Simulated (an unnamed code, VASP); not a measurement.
## One calculation of WS2, two programs

POSCAR

```
WS2
1.0
    3.1835163552      0.0000000000      0.0000000000
   -1.5917581776      2.7570060369      0.0000000000
    0.0000000000      0.0000000000     16.9505778900
W S
1 2
Direct
    0.0000000000      0.0000000000      0.0000000000
    0.3333333333      0.6666666667      0.0920005100
    0.3333333333      0.6666666667      0.9079994900
```

Contents of INCAR.step1:

```
SYSTEM = WS2
ALGO = Normal ; EDIFF = 1E-5
ENCUT = 520 ; GGA = PE
ISIF = 2 ; ISMEAR = -1
LASPH = .TRUE. ; LCHARG = .FALSE.
LREAL = .FALSE. ; LWAVE = .TRUE.
NBANDS = 20 ; NELM = 80
PREC = Accurate ; SIGMA = 0.05
```

Contents of INCAR.step2:

```
SYSTEM = WS2
AEXX = 0.1 ; ALGO = Normal
EDIFF = 1E-6 ; ENCUT = 520
GGA = PE ; HFSCREEN = 0.2
ISIF = 2 ; ISMEAR = -1
ISTART = 1 ; LASPH = .TRUE.
LCHARG = .FALSE. ; LHFCALC = .TRUE.
LREAL = .FALSE. ; LWAVE = .FALSE.
NBANDS = 20 ; NELM = 80
PREC = Accurate ; PRECFOCK = Normal
SIGMA = 0.05
```

File KPOINTS:

```
k-points
0
G
  5 5 1
  0 0 0
```

The input input.yaml:

```yaml
crystal:
  lattice:
    - [3.1835163552, 0.0, 0.0]
    - [-1.5917581776, 2.7570060369, 0.0]
    - [0.0, 0.0, 16.95057789]
  atoms:
    - { symbol: W, position: [0.0, 0.0, 0.0] }
    - { symbol: S, position: [0.3333333333, 0.6666666667, 0.09200051] }
    - { symbol: S, position: [0.3333333333, 0.6666666667, 0.90799949] }
hamiltonian:
  xc: { exchange: pbe, correlation: pbe, exx: { coeff: 0.1, omega: 0.2 } }
  pseudopotentials: { kind: paw }
kpoints:
  mp_grid: { grid: [5, 5, 1] }
scf:
  occupations: { method: fermi_dirac, width: 0.05 }
output:
  forces: true
  stress: true
  eigenvalues: true
```

Alike in both runs: task single point; functional PBE-based screened hybrid with a share of 0.1 of exact exchange and HFSCREEN = 0.2; k mesh 5 × 5 × 1; occupations fermi-dirac, width 0.05 eV; no spin polarisation.

|  | VASP | unnamed code |
| --- | --- | --- |
| version | VASP 6.6.1 | unnamed code |
| potentials or method | VASP PAW PBE potentials, release 64 (W_sv, S) | unnamed-code PAW |
| plane-wave cutoff (eV) | 520 | 420 |
| valence electrons in the cell | 26 | 26 |

```tsv
	VASP	unnamed code	unnamed code less VASP
gap on the k mesh at the Fermi level (eV)	2.43	2.42	-0.007
least direct gap on the mesh (eV)	2.95	2.95	-0.002
rms of the force components (eV/Å)	0.019	0.028	+0.0095
```

VASP's potentials were made for PBE, not for PBE-based screened hybrid. Atom by atom the forces differ by 0.009 eV/Å (rms over components).

The k mesh is coarse, so the values compare programs but aren't converged. Neither program's run includes spin-orbit coupling. Noted on the unnamed code's run: odd divisions of the mesh miss points on the zone boundary, where band edges often lie, so the gap on the mesh can be too wide.

How long it took:

- unnamed code: 18 s of wall time on 2 threads of an Arm Neoverse V1, started by `dft run input.yaml --threads 2 --pin off --max-ram 5632MiB --backend cpu --events-out ev --progress --plain --runs-dir out`.

Each run was timed once on a host shared with other jobs, which can slow it. A time includes anything else that the run computed. The unnamed code was a development build.
